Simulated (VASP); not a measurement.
# Ti (P6/mmm) in VASP: notebook

Ti is run at these levels: r2SCAN; tasks: single point.

Everything below comes from runs of VASP 6.6.1. Logs are shortened: lines on timing, memory, paths and dates and some standing lists are left out, and cuts for length are marked.

## 1. The cell of the first run

Symmetry: P6/mmm, No. 191, hexagonal system. Conventional cell: a = 4.600 Å, b = 4.600 Å, c = 2.820 Å, α = 90.00°, β = 90.00°, γ = 120.00°. Within 3.7 Å of Ti (site symmetry 6/mmm) lie 14 Ti at 2.82 to 3.01 Å. Ti (site symmetry -6m2) has 11 Ti at 2.66 to 3.01 Å within 3.5 Å.

## 2. Single point, r2SCAN

POSCAR reads:

```
Ti
1.0
    4.6000000000      0.0000000000      0.0000000000
   -2.3000000000      3.9837170000      0.0000000000
    0.0000000000      0.0000000000      2.8200000000
Ti
3
Direct
    0.0000000000      0.0000000000      0.0000000000
    0.3333333333      0.6666666667      0.5000000000
    0.6666666667      0.3333333333      0.5000000000
```

INCAR.step1 reads:

```
ALGO     = Normal         # electronic algorithm
EDIFF    = 1E-4           # SCF threshold, eV
ENCUT    = 520            # plane-wave cutoff, eV
GGA      = PE             # functional
ISMEAR   = 1              # smearing method
LASPH    = T              # aspherical terms in the spheres
LCHARG   = F              # write CHGCAR
LREAL    = F              # projectors in reciprocal space
LWAVE    = T              # write WAVECAR
NBANDS   = 25             # bands
NELM     = 100            # most SCF steps
PREC     = Accurate       # precision mode
SIGMA    = 0.0376         # smearing width, eV
```

INCAR.step2 reads:

```
ALGO     = Normal         # electronic algorithm
EDIFF    = 1E-6           # SCF threshold, eV
ENCUT    = 520            # plane-wave cutoff, eV
ISIF     = 2              # what is computed and relaxed
ISMEAR   = 1              # smearing method
ISTART   = 1            
LASPH    = T              # aspherical terms in the spheres
LCHARG   = F              # write CHGCAR
LMIXTAU  = T            
LREAL    = F              # projectors in reciprocal space
LWAVE    = F              # write WAVECAR
METAGGA  = R2SCAN         # meta-GGA
NBANDS   = 25             # bands
NELM     = 100            # most SCF steps
PREC     = Accurate       # precision mode
SIGMA    = 0.0376         # smearing width, eV
```

KPOINTS reads:

```
k-points
0
Gamma
  2 2 3
```

Potentials or basis: VASP PAW PBE potentials, release 64 (Ti_sv).

Started as:

```console
> cat potpaw_PBE.64/Ti_sv/POTCAR > POTCAR
> cp INCAR.step1 INCAR
> mpirun -np 1 vasp_std > vasp.out
> cp INCAR.step2 INCAR
> mpirun -np 1 vasp_std > vasp.out
```

OUTCAR:

```text
EDIFF = 1E-6
   ENCUT = 520
   ISIF = 2
   ISMEAR = 1
   ISTART = 1
   LASPH = T
   LREAL = F
   METAGGA = R2SCAN
   NELM = 100
   PREC = Accurate

 ion  position               nearest neighbor table
   1  0.000  0.000  0.000-
   2  0.333  0.667  0.500-   3 2.66   3 2.66   3 2.66
   3  0.667  0.333  0.500-   2 2.66   2 2.66   2 2.66

  LATTYP: Found a hexagonal cell.
 ALAT       =     4.6000000000
 C/A-ratio  =     0.6130434783

  Lattice vectors:

 A1 = (   4.6000000000,   0.0000000000,   0.0000000000)
 A2 = (  -2.3000000000,   3.9837170000,   0.0000000000)
 A3 = (   0.0000000000,   0.0000000000,   2.8200000000)

Analysis of symmetry for initial positions (statically):
=====================================================================
 Subroutine PRICEL returns:
 Original cell was already a primitive cell.

 Routine SETGRP: Setting up the symmetry group for a
 hexagonal supercell.

 Subroutine GETGRP returns: Found 24 space group operations
 (whereof 24 operations were pure point group operations)
 out of a pool of 24 trial point group operations.

The static configuration has the point symmetry D_6h.

Analysis of symmetry for dynamics (positions and initial velocities):
=====================================================================
 Subroutine PRICEL returns:
 Original cell was already a primitive cell.

 Routine SETGRP: Setting up the symmetry group for a
 hexagonal supercell.

 Subroutine GETGRP returns: Found 24 space group operations
 (whereof 24 operations were pure point group operations)
 out of a pool of 24 trial point group operations.

The dynamic configuration has the point symmetry D_6h.

 Subroutine INISYM returns: Found 24 space group operations
 (whereof 24 operations are pure point group operations),
 and found     1 'primitive' translations

----------------------------------------------------------------------------------------

                                     Primitive cell

  volume of cell :      51.6768

  direct lattice vectors                    reciprocal lattice vectors
     4.600000000  0.000000000  0.000000000     0.217391304  0.125510924  0.000000000
    -2.300000000  3.983717000  0.000000000     0.000000000  0.251021847  0.000000000
     0.000000000  0.000000000  2.820000000     0.000000000  0.000000000  0.354609929

  length of vectors
     4.600000000  4.600000123  2.820000000     0.251021854  0.251021847  0.354609929

  position of ions in fractional coordinates (direct lattice)
     0.000000000  0.000000000  0.000000000
     0.333333333  0.666666667  0.500000000
     0.666666667  0.333333333  0.500000000

  ion indices of the primitive-cell ions
   primitive index   ion index
                 1           1
                 2           2
                 3           3

----------------------------------------------------------------------------------------

 KPOINTS: k-points

Automatic generation of k-mesh.
 Grid dimensions read from file:
 generate k-points for:    2    2    3

 Generating k-lattice:

  Cartesian coordinates                     Fractional coordinates (reciprocal lattice)
     0.108695652  0.062755462  0.000000000     0.500000000  0.000000000  0.000000000
     0.000000000  0.125510924  0.000000000     0.000000000  0.500000000  0.000000000
     0.000000000  0.000000000  0.118203310     0.000000000  0.000000000  0.333333333

  Length of vectors
     0.125510927  0.125510924  0.118203310

  Shift w.r.t. Gamma in fractional coordinates (k-lattice)
     0.000000000  0.000000000  0.000000000

 Subroutine IBZKPT returns following result:
 ===========================================

 Found      4 irreducible k-points:

 Following reciprocal coordinates:
            Coordinates               Weight
  0.000000  0.000000  0.000000      1.000000
  0.500000  0.000000  0.000000      3.000000
  0.000000  0.000000  0.333333      2.000000
  0.500000  0.000000  0.333333      6.000000
   k-points           NKPTS =      4   k-points in BZ     NKDIM =      4   number of bands    NBANDS=     25
   number of dos      NEDOS =    301   number of ions     NIONS =      3
   total plane-waves  NPLWV =  31104
   dimension x,y,z NGX =    36 NGY =   36 NGZ =   24
   dimension x,y,z NGXF=    72 NGYF=   72 NGZF=   48
   ions per type =               3
   NGX,Y,Z   is equivalent  to a cutoff of  13.01, 13.01, 14.15 a.u.
   NGXF,Y,Z  is equivalent  to a cutoff of  26.02, 26.02, 28.30 a.u.
 SYSTEM =  unknown system
   PREC   = accura    normal or accurate (medium, high low for compatibility)
   ISTART =      1    job   : 0-new  1-cont  2-samecut
   ICHARG =      0    charge: 1-file 2-atom 10-const
   ISPIN  =      1    spin polarized calculation?
   LNONCOLLINEAR =      F non collinear calculations
   LSORBIT =      F    spin-orbit coupling
   LASPH  =      T    aspherical Exc in radial PAW
   ENCUT  =  520.0 eV  38.22 Ry    6.18 a.u.   8.55  8.55  5.24*2*pi/ulx,y,z
   NELM   =    100;   NELMIN=  2; NELMDL=  0     # of ELM steps
   EDIFF  = 0.1E-05   stopping-criterion for ELM
   LREAL  =      F    real-space projection
   EDIFFG = 0.1E-04   stopping-criterion for IOM
   NSW    =      0    number of steps for IOM
   IBRION =     -1    ionic relax: 0-MD 1-quasi-New 2-CG
   NFREE  =      0    steps in history (QN), initial steepest desc. (CG)
   ISIF   =      2    stress and relaxation
   ISYM   =      2    0-nonsym 1-usesym 2-fastsym
   POTIM  = 0.5000    time-step for ionic-motion
   TEBEG  =    0.0;   TEEND  =   0.0 temperature during run
   PSTRESS=    0.0 pullay stress
   NELECT =      36.0000    total number of electrons
   NUPDOWN=      -1.0000    fix difference up-down
   EMIN   =  10.00;   EMAX   =-10.00  energy-range for DOS
   EFERMI =   0.00;   METHOD = LEGACY
   ISMEAR =     1;   SIGMA  =   0.04  broadening in eV -4-tet -1-fermi 0-gaus
   EFERMI_NEDOS =   21; number of points for ismear=-14 and -15
   IALGO  =     38    algorithm
   IMIX   =      4    mixing-type and parameters
     AMIX     =   0.40;   BMIX     =  1.00
     AMIX_MAG =   1.60;   BMIX_MAG =  1.00
  volume/ion in A,a.u.               =      17.23       116.24
  Fermi-wavevector in a.u.,A,eV,Ry     =   1.451255  2.742475 28.655806  2.106142
  Thomas-Fermi vector in A             =   2.568774
   LORBIT       =      0    0 simple, 1 ext, 2 COOP (PROOUT), +10 PAW based schemes
   METAGGA = R2SCAN    functional components
   LHFCALC =     F    Hartree Fock is set to
   AEXX    =    0.0000 exact exchange contribution
   IVDW    =     0    specifies the selected vdW correction
   LEPSILON=     F    determine dielectric tensor
   LRPA    =     F    only Hartree local field effects (RPA)
 non-spin polarized calculation
 Methfessel and Paxton  Order N= 1 SIGMA  =   0.04
  energy-cutoff  :      520.00
  volume of cell :       51.68
 maximum number of plane-waves:      1414
 NGX is ok and might be reduce to    36
   NGX = 17   NGY = 17   NGZ = 11

 number of electron      35.9999981 magnetization

 Free energy of the ion-electron system (eV)
  ---------------------------------------------------
  ext. energy  EPLUGINS =         0.00000000
  ---------------------------------------------------
  free energy    TOTEN  =       -38.85121700 eV

  energy without entropy =      -38.85225319  energy(sigma->0) =      -38.85156240

 E-fermi :   8.1683     XC(G=0): -12.4222

 val. band max:        8.1395704559   @ k =   0.5000   0.0000   0.0000
 cond. band min:       8.4400760162   @ k =   0.5000   0.0000   0.0000
 fundamental gap:      0.3005055604
 Fermi energy:         8.1683299293

 k-point     1 :       0.0000    0.0000    0.0000
  band No.  band energies     occupation
      1     -50.8983      2.00000
      2     -50.4201      2.00000
      3     -50.2538      2.00000
      4     -26.1937      2.00000
      5     -26.1937      2.00000
      6     -25.8645      2.00000
[... 17 lines left out ...]
     24      10.3818      0.00000
     25      10.6954      0.00000

 k-point     2 :       0.5000    0.0000    0.0000
  band No.  band energies     occupation
      1     -50.8912      2.00000
      2     -50.3707      2.00000
      3     -50.3117      2.00000
      4     -26.2876      2.00000
      5     -26.1710      2.00000
      6     -25.7771      2.00000
[... 17 lines left out ...]
     24      10.8109      0.00000
     25      11.2097      0.00000

 k-point     3 :       0.0000    0.0000    0.3333
  band No.  band energies     occupation
      1     -50.8491      2.00000
      2     -50.3791      2.00000
      3     -50.2106      2.00000
      4     -26.1216      2.00000
      5     -26.1215      2.00000
      6     -26.0548      2.00000
[... 17 lines left out ...]
     24      11.3265      0.00000
     25      11.3280      0.00000

 k-point     4 :       0.5000    0.0000    0.3333
  band No.  band energies     occupation
      1     -50.8472      2.00000
      2     -50.3248      2.00000
      3     -50.2677      2.00000
      4     -26.1659      2.00000
      5     -26.1552      2.00000
      6     -26.1079      2.00000
[... 17 lines left out ...]
     24      11.2237      0.00000
     25      11.4306      0.00000

------------------------ aborting loop because EDIFF is reached ----------------------------------------

  FORCE on cell =-STRESS in cart. coord.  units (eV):
  Direction    XX          YY          ZZ          XY          YZ          ZX
  --------------------------------------------------------------------------------------
  -------------------------------------------------------------------------------------
  Total       -1.2697103     -1.2697104     -1.0624180      0.0000000      0.0000000      0.0000000
  in kB      -39.3658644    -39.3658672    -32.9390119      0.0000000      0.0000000      0.0000000
  external PRESSURE =     -37.2235812 kB  Pullay stress =       0.0000000 kB

 VOLUME and BASIS-vectors are now :
 -----------------------------------------------------------------------------
  energy-cutoff  :      520.00
  volume of cell :       51.68
      direct lattice vectors                 reciprocal lattice vectors
     4.600000000  0.000000000  0.000000000     0.217391304  0.125510924  0.000000000
    -2.300000000  3.983717000  0.000000000     0.000000000  0.251021847  0.000000000
     0.000000000  0.000000000  2.820000000     0.000000000  0.000000000  0.354609929

 POSITION                                       TOTAL-FORCE (eV/Angst)
 -----------------------------------------------------------------------------------
      0.00000      0.00000      0.00000         0.000000      0.000000     -0.000000
     -0.00000      2.65581      1.41000         0.000000      0.000000      0.000000
      2.30000      1.32791      1.41000        -0.000000     -0.000000     -0.000000
 -----------------------------------------------------------------------------------
    total drift:                                0.000000      0.000000     -0.000000

  FREE ENERGIE OF THE ION-ELECTRON SYSTEM (eV)
  ---------------------------------------------------
  free  energy   TOTEN  =       -38.8512170027 eV

  energy  without entropy=      -38.8522531947  energy(sigma->0) =      -38.85156240
```

It took 28 s on 1 thread of AMD EPYC 9R45 (Zen 5), shared host; peak memory 0.14 GiB.

The run converged, but its numbers aren't listed here, since they failed a check.

Caveat: the k points lie up to 0.79 Å⁻¹ apart; the mesh shows a gap though the element is a metal; the PAW data sets were made with another functional, which shifts forces and pressure a little.

## 3. Single point, r2SCAN

POSCAR is that of step 2.

INCAR.step1 reads:

```
SYSTEM = Ti
ALGO = Normal
EDIFF = 1E-4
ENCUT = 520
GGA = PE
ISMEAR = 1
LASPH = .True.
LCHARG = .False.
LREAL = .False.
LWAVE = .True.
NBANDS = 25
NELM = 80
PREC = Accurate
SIGMA = 0.1
```

INCAR.step2 reads:

```
SYSTEM = Ti
ALGO = Normal
EDIFF = 1E-7
ENCUT = 520
ISIF = 2
ISMEAR = 1
ISTART = 1
LASPH = .True.
LCHARG = .True.
LELF = .True.
LMIXTAU = .True.
LREAL = .False.
LVHAR = .True.
LWAVE = .False.
METAGGA = R2SCAN
NBANDS = 25
NELM = 80
PREC = Accurate
SIGMA = 0.1
```

KPOINTS reads:

```
k-points
0
Gamma
  3 3 4
  0 0 0
```

Potentials or basis: VASP PAW PBE potentials, release 64 (Ti_sv).

Started as:

```console
> cat potpaw_PBE.64/Ti_sv/POTCAR > POTCAR
> cp INCAR.step1 INCAR
> mpirun -np 1 vasp_std > vasp.out
> cp INCAR.step2 INCAR
> mpirun -np 1 vasp_std > vasp.out
```

Wall time 51 s (1 thread of AMD EPYC 9R45 (Zen 5), shared host); peak memory 0.14 GiB.

The run converged. Its results:

```yaml
Free_energy: -38.9485 eV
Pressure: -1.9 GPa
Band_gap_on_the_k_mesh: zero (band 18 reaches 8.51 eV, above the bottom of band 19 at 8.34 eV)
```

Stress tensor (GPa, compression positive):
```
-3.71  0.00  0.00
 0.00 -3.71  0.00
 0.00  0.00  1.70
```

Levels at points of the mesh, in eV from the Fermi level:
```csv
k point,band 14,band 15,band 16,band 17,band 18,band 19,band 20,band 21,band 22,band 23
"(0.00, 0.00, 0.00)",-1.99,-0.81,-0.81,-0.77,-0.77,-0.05,0.79,1.43,1.43,2.00
"(0.00, 0.00, 0.50)",-2.16,-2.16,-1.95,-1.76,-1.76,1.09,1.09,1.37,1.37,3.19
```

Caveat: the k points lie up to 0.56 Å⁻¹ apart; the PAW data sets were made with another functional, which shifts forces and pressure a little.

## 4. Single point, r2SCAN

POSCAR is that of step 3.

INCAR.step1 reads:

```
PREC = Accurate
ENCUT = 520
ISMEAR = 1
SIGMA = 0.1
LREAL = False
LASPH = True
NELM = 60
NBANDS = 25
GGA = PE
ALGO = Normal
EDIFF = 1E-4
LWAVE = True
LCHARG = False
```

INCAR.step2 reads:

```
PREC = Accurate
ENCUT = 520
EDIFF = 1E-7
ISMEAR = 1
SIGMA = 0.1
LREAL = False
LASPH = True
NELM = 60
ALGO = Normal
ISIF = 2
LWAVE = False
LCHARG = False
METAGGA = R2SCAN
LMIXTAU = True
NBANDS = 25
ISTART = 1
```

KPOINTS reads:

```
Automatic mesh
0
Gamma
  4 4 5
```

Started as:

```console
> cat potpaw_PBE.64/Ti_sv/POTCAR > POTCAR
> cp INCAR.step1 INCAR
> mpirun -np 1 vasp_std > vasp.out
> cp INCAR.step2 INCAR
> mpirun -np 1 vasp_std > vasp.out
```

Wall time 75 s (1 thread of AMD EPYC 9R45 (Zen 5), shared host); peak memory 0.15 GiB.

Results (log left out):

```
Free energy            : -38.9129 eV
Pressure               : -1.0 GPa
Band gap on the k mesh : zero (band 18 reaches 8.38 eV, above the bottom of band 19 at 8.34 eV)
```

Stress tensor (GPa, compression positive):
```
-1.25  0.00  0.00
 0.00 -1.25  0.00
 0.00  0.00 -0.39
```

Levels at points of the mesh, in eV from the Fermi level:
| k point | band 14 | band 15 | band 16 | band 17 | band 18 | band 19 | band 20 | band 21 | band 22 | band 23 |
| --- | --- | --- | --- | --- | --- | --- | --- | --- | --- | --- |
| (0.00, 0.00, 0.00) | -1.99 | -0.81 | -0.81 | -0.80 | -0.80 | -0.03 | 0.76 | 1.40 | 1.40 | 1.97 |
| (0.50, 0.00, 0.00) | -3.88 | -2.75 | -0.42 | -0.36 | -0.36 | 0.05 | 0.58 | 0.85 | 1.21 | 2.07 |

Caveat: the k points lie up to 0.45 Å⁻¹ apart; the PAW data sets were made with another functional, which shifts forces and pressure a little.

## 5. Single point, r2SCAN

POSCAR is that of step 4.

INCAR.step1 reads:

```
SYSTEM = Ti
PREC     = Accurate       ! precision mode
ENCUT    = 520            ! plane-wave cutoff, eV
ISMEAR   = 1              ! smearing method
SIGMA    = 0.1            ! smearing width, eV
LREAL    = .FALSE.        ! projectors in reciprocal space
LASPH    = .TRUE.         ! aspherical terms in the spheres
NELM     = 80             ! most SCF steps
NBANDS   = 25             ! bands
GGA      = PE             ! functional
ALGO     = Normal         ! electronic algorithm
EDIFF    = 1E-4           ! SCF threshold, eV
LWAVE    = .TRUE.         ! write WAVECAR
LCHARG   = .FALSE.        ! write CHGCAR
```

INCAR.step2 reads:

```
SYSTEM = Ti
PREC     = Accurate       ! precision mode
ENCUT    = 520            ! plane-wave cutoff, eV
EDIFF    = 1E-6           ! SCF threshold, eV
ISMEAR   = 1              ! smearing method
SIGMA    = 0.1            ! smearing width, eV
LREAL    = .FALSE.        ! projectors in reciprocal space
LASPH    = .TRUE.         ! aspherical terms in the spheres
NELM     = 80             ! most SCF steps
ALGO     = Normal         ! electronic algorithm
ISIF     = 2              ! what is computed and relaxed
LWAVE    = .FALSE.        ! write WAVECAR
LCHARG   = .TRUE.         ! write CHGCAR
METAGGA  = R2SCAN         ! meta-GGA
LMIXTAU  = .TRUE.       
LELF     = .TRUE.         ! ELF
LVHAR    = .TRUE.       
NBANDS   = 25             ! bands
ISTART   = 1
```

KPOINTS reads:

```
Automatic mesh
0
G
  4 4 6
  0 0 0
```

Started as:

```console
> cat potpaw_PBE.64/Ti_sv/POTCAR > POTCAR
> cp INCAR.step1 INCAR
> mpirun -np 1 vasp_std > vasp.out
> cp INCAR.step2 INCAR
> mpirun -np 1 vasp_std > vasp.out
```

It took 59 s on 1 thread of AMD EPYC 9R45 (Zen 5), shared host; peak memory 0.15 GiB.

It converged, with:

```
Free energy            : -38.8979 eV
Pressure               : -1.0 GPa
Band gap on the k mesh : zero (band 18 reaches 8.38 eV, above the bottom of band 19 at 8.31 eV)
```

Stress tensor (GPa, compression positive):
```
-1.52  0.00  0.00
 0.00 -1.52  0.00
 0.00  0.00  0.04
```

Levels at points of the mesh, in eV from the Fermi level:
```csv
k point,band 16,band 17,band 18,band 19,band 20,band 21
"(0.00, 0.00, 0.00)",-0.79,-0.78,-0.78,-0.01,0.78,1.42
"(0.50, 0.00, 0.00)",-0.40,-0.34,-0.34,0.08,0.61,0.87
"(0.00, 0.00, 0.50)",-1.92,-1.73,-1.73,1.11,1.11,1.40
"(0.50, 0.00, 0.50)",-1.23,-0.82,-0.68,0.46,0.92,0.93
```

Caveat: the k points lie up to 0.39 Å⁻¹ apart; the PAW data sets were made with another functional, which shifts forces and pressure a little.

## 6. Single point, r2SCAN

POSCAR is that of step 5.

INCAR.step1 reads:

```
PREC = Accurate
ENCUT = 520
ISMEAR = 1
SIGMA = 0.1
LREAL = F
LASPH = T
NELM = 80
NBANDS = 25
GGA = PE
ALGO = Normal
EDIFF = 1E-4
LWAVE = T
LCHARG = F
```

INCAR.step2 reads:

```
PREC = Accurate
ENCUT = 520
EDIFF = 1E-6
ISMEAR = 1
SIGMA = 0.1
LREAL = F
LASPH = T
NELM = 80
ALGO = Normal
ISIF = 2
LWAVE = F
LCHARG = F
METAGGA = R2SCAN
LMIXTAU = T
NBANDS = 25
ISTART = 1
```

KPOINTS reads:

```
regular mesh
0
Gamma
  5 5 7
```

Potentials or basis: VASP PAW PBE potentials, release 64 (Ti_sv).

Started as:

```console
> cat potpaw_PBE.64/Ti_sv/POTCAR > POTCAR
> cp INCAR.step1 INCAR
> mpirun -np 1 vasp_std > vasp.out
> cp INCAR.step2 INCAR
> mpirun -np 1 vasp_std > vasp.out
```

It took 97 s on 1 thread of AMD EPYC 9R45 (Zen 5), shared host; peak memory 0.15 GiB.

Results (log left out):

```
Free energy : -38.8907 eV
Pressure    : -0.7 GPa
```

Stress tensor (GPa, compression positive):
```
-1.14  0.00  0.00
 0.00 -1.14  0.00
 0.00  0.00  0.29
```

Levels at points of the mesh, in eV from the Fermi level:
```
           k point  band 14  band 15  band 16  band 17  band 18  band 19  band 20  band 21  band 22  band 23
(0.00, 0.00, 0.00)    -1.93    -0.74    -0.74    -0.72    -0.72     0.03     0.82     1.47     1.47     2.03
```

Caveat: the PAW data sets were made with another functional, which shifts forces and pressure a little.

## 7. Overview

```tsv
k mesh	gap on the mesh (eV)	pressure (GPa)
3 × 3 × 4	none	-1.9
4 × 4 × 5	none	-1.0
4 × 4 × 6	none	-1.0
5 × 5 × 7	-	-0.7
```

Alike in all rows: task single point; level r2SCAN; potentials or basis VASP PAW PBE potentials, release 64 (Ti_sv); no spin polarisation; cell as given; cutoff (eV) 520; smearing methfessel-paxton 0.1 eV.

Caveats: some runs use coarse meshes; the PAW data sets were made with another functional, which shifts forces and pressure a little.

Absolute energies hang on the potentials; compare differences alone.
